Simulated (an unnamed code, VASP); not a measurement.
## SnTe2: VASP beside the unnamed code

```
Sn Te
1.0
     4.19109    0.00000    0.00000
    -2.09555    3.62959    0.00000
     0.00000    0.00000   12.01588
Sn Te
2 4
Direct
  0.33333 0.66667 0.12021
  0.66667 0.33333 0.62021
  0.66667 0.33333 0.97432
  0.00000 0.00000 0.27126
  0.33333 0.66667 0.47432
  0.00000 0.00000 0.77126
```

Alike in both runs: task single point; functional PBE; dispersion D3(BJ); k mesh 6 × 6 × 2; occupations gaussian, width 0.1 eV; no spin polarisation.

|  | VASP | unnamed code |
| --- | --- | --- |
| version | VASP 6.6.1 | unnamed code |
| potentials or method | VASP PAW PBE potentials, release 64 (Sn_d, Te) | scalar-relativistic, plane waves, PAW |
| plane-wave cutoff (eV) | 520 | 420 |
| valence electrons in the cell | 52 | 92 |

VASP gave:

```
gap on the k mesh at the Fermi level (eV)                     : none
pressure (GPa)                                                : 0.1
traceless stress, the component that is largest in VASP (GPa) : -0.56
rms of the force components (eV/Å)                            : 0.008
```

Q: Estimate the unnamed code's values.

A: gap on the k mesh at the Fermi level (eV): none; pressure (GPa): 0.1; traceless stress, the component that is largest in VASP (GPa): -0.56; rms of the force components (eV/Å): 0.014.

Atom by atom the forces differ by 0.006 eV/Å (rms over components). A gap of «none» marks a metal or a gap that the smearing closes. VASP's potentials hold 52 valence electrons a cell and the unnamed code's 92, so a difference there can come from the potentials and not from the codes.

Spin-orbit coupling is off throughout.

How long it took:

|  | VASP | unnamed code |
| --- | --- | --- |
| wall time | not given | 2.5 s |
| run on | 1 core | 4 threads |
| processor | Intel Xeon Platinum 8488C (Sapphire Rapids) | Intel Xeon Platinum 8488C (Sapphire Rapids) |
| launch command | `mpirun -np 1 vasp_std > vasp.out` | `dft run input.yaml --threads 4 --pin off --max-ram 8192MiB --backend cpu --events-out ev --progress --plain --runs-dir out` |

Each time is that of a single run on a host shared with other jobs, which can slow it. A run may also have computed things that aren't shown. The unnamed code was a development build.
